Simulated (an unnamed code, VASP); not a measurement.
**One calculation of Sb, two programs**

```
Sb
1.0
     2.17052    1.25315    3.86674
    -2.17052    1.25315    3.86674
     0.00000   -2.50630    3.86674
Sb
2
Direct
  0.76853 0.76853 0.76853
  0.23147 0.23147 0.23147
```

Alike in both runs: functional r2SCAN; k mesh 14 × 14 × 14; occupations fermi-dirac, width 0.05 eV; no spin polarisation.

The unnamed code relaxed the structure, and its values are those at the end. VASP's run is a single point on that final structure, the one shown.

|  | VASP | unnamed code |
| --- | --- | --- |
| version | VASP 6.6.1 | unnamed code |
| potentials or method | VASP PAW PBE potentials, release 64 (Sb) | PAW with the unnamed code's default frozen-core files, scalar-relativistic |
| plane-wave cutoff (eV) | 550 | 500 |
| valence electrons in the cell | 10 | 30 |

The unnamed code gave:

| Property | Result |
| --- | --- |
| pressure (GPa) | 0.0 |
| rms of the force components (eV/Å) | 0.000 |

Which values does VASP return?

Pressure (GPa): 0.1; rms of the force components (eV/Å): 0.031.

VASP's potentials were made for PBE, not for r2SCAN. The functional is the same, so the differences come from potentials, cutoffs and numerics. VASP's potentials hold 10 valence electrons a cell and the unnamed code's 30, so a difference there can come from the potentials and not from the codes.

Neither program's run includes spin-orbit coupling.

How long it took:

|  | unnamed code | VASP |
| --- | --- | --- |
| wall time | 10 min | not given |
| run on | 1 thread | 1 core |
| processor | AMD EPYC 7571 | virtual AMD Turin |
| launch command | `dft run input.yaml --threads 1 --pin off --max-ram 3072MiB --backend cpu --events-out ev --progress --plain --runs-dir out` | `mpirun -np 1 vasp_std > vasp.out` |

Each run was timed once on a host shared with other jobs, which can slow it. The unnamed code's time covers its whole relaxation, of 7 steps. The unnamed code was a development build. These times show the scale of the cost.
